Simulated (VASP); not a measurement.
Runs of VASP 6.6.1 on PbSe. The structure is that of space group Fm-3m (No. 225), or close to it. The cells are those of the table. 

| task | level | potentials or basis | cell | cutoff (eV) | smearing | pressure (GPa) |
| --- | --- | --- | --- | --- | --- | --- |
| electric field gradients | PBEsol | VASP PAW PBE potentials, release 64 (Pb_d, Se) | a = 4.331 Å, angles 60.0°, 2 atoms | 400 | fermi-dirac 0.01 eV | (b) |
| single point | r2SCAN | VASP PAW PBE potentials, release 64 (Pb_d, Se) | a = 4.272 Å, angles 60.0°, 2 atoms | 550 | fermi-dirac 0.01 eV | 4.0 |
| single point | r2SCAN | VASP PAW PBE potentials, release 64 (Pb_d, Se) | a = 4.331 Å, angles 60.0°, 2 atoms | 550 | fermi-dirac 0.01 eV | 1.5 |
| single point | PBE | VASP PAW PBE potentials, release 64 (Pb_d, Se) | a = 4.331 Å, angles 60.0°, 2 atoms | 500 | methfessel-paxton 0.2 eV | 2.3 |
| single point | PBE | VASP PAW PBE potentials, release 64 (Pb_d, Se) | a = 4.331 Å, angles 60.0°, 2 atoms | 500 | tetrahedron | 2.3 |
| electric field gradients | PBE | VASP PAW PBE potentials, release 64 (Pb_d, Se) | a = 4.272 Å, angles 60.0°, 2 atoms | 400 | fermi-dirac 0.01 eV | 4.8 |
| electric field gradients | PBE | VASP PAW PBE potentials, release 64 (Pb_d, Se) | a = 4.363, b = 4.363, c = 4.395 Å, angles 59.8, 59.8, 60.5°, 2 atoms | 400 | fermi-dirac 0.01 eV | (a) |
| electric field gradients | LDA | VASP PAW LDA potentials, release 64 (Pb_d, Se) | a = 4.331 Å, angles 60.0°, 2 atoms | 400 | fermi-dirac 0.01 eV | -2.1 |

Alike in all rows: no spin polarisation; k mesh 9 × 9 × 9.

Problem. Fill in the values left out.

Solution. (a) 0.7; (b) -0.6.

Caveats: the PAW data sets were made with another functional, which shifts forces and pressure a little (at least some runs); the cell stands under pressure (at least some runs).

Run times: 8 timed runs behind this (inputs of 2 atoms) needed 18 s to 1.9 min of wall time each (median 30 s), on one MPI rank of various AMD EPYC and Intel Xeon processors. For example: PBE single point (2 runs), 26 to 30 s each; r2SCAN single point (2 runs), 1.9 min each. Launch command: `mpirun -np 1 vasp_std > vasp.out`. Each time covers all that its run computed. The hosts were shared with other jobs.
